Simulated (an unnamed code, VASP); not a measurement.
# CaSe in VASP and in the unnamed code

```
CELL_PARAMETERS angstrom
0.00000 2.97024 2.97024
2.97024 0.00000 2.97024
2.97024 2.97024 0.00000
ATOMIC_POSITIONS crystal
Ca 0.00000 0.00000 0.00000
Se 0.50842 0.50842 0.49158
```

Alike in both runs: task single point; functional LDA; k mesh 9 × 9 × 9; occupations fermi-dirac, width 0.03 eV; no spin polarisation.

|  | VASP | unnamed code |
| --- | --- | --- |
| version | VASP 6.6.1 | unnamed code |
| potentials or method | VASP PAW LDA potentials, release 64 (Ca_sv, Se), cutoff 520 eV | all-electron LAPW, scalar-relativistic |

```csv
,VASP,unnamed code,unnamed code less VASP
gap on the k mesh at the Fermi level (eV),1.94,1.95,+0.014
pressure (GPa),-3.5,-3.7,-0.22
"traceless stress, the component that is largest in VASP (GPa)",0.10,0.10,-0.002
rms of the force components (eV/Å),0.076,0.074,-0.0018
```

LDA's correlation is that of Perdew and Zunger in VASP and of Perdew and Wang (1992) in the unnamed code. Atom by atom the forces differ by 0.002 eV/Å (rms over components). The unnamed code ran all-electron here, and VASP with PAW potentials.

How long it took:

- unnamed code: 28 s of wall time on 1 thread of an Arm Neoverse V1, started by `dft run input.yaml --threads 1 --pin off --max-ram 2048MiB --backend cpu --events-out ev --progress --plain --runs-dir out`.

Each time is that of a single run on a host shared with other jobs, which can slow it. A run may also have computed things that aren't shown. The unnamed code was a development build. These times show the scale of the cost.
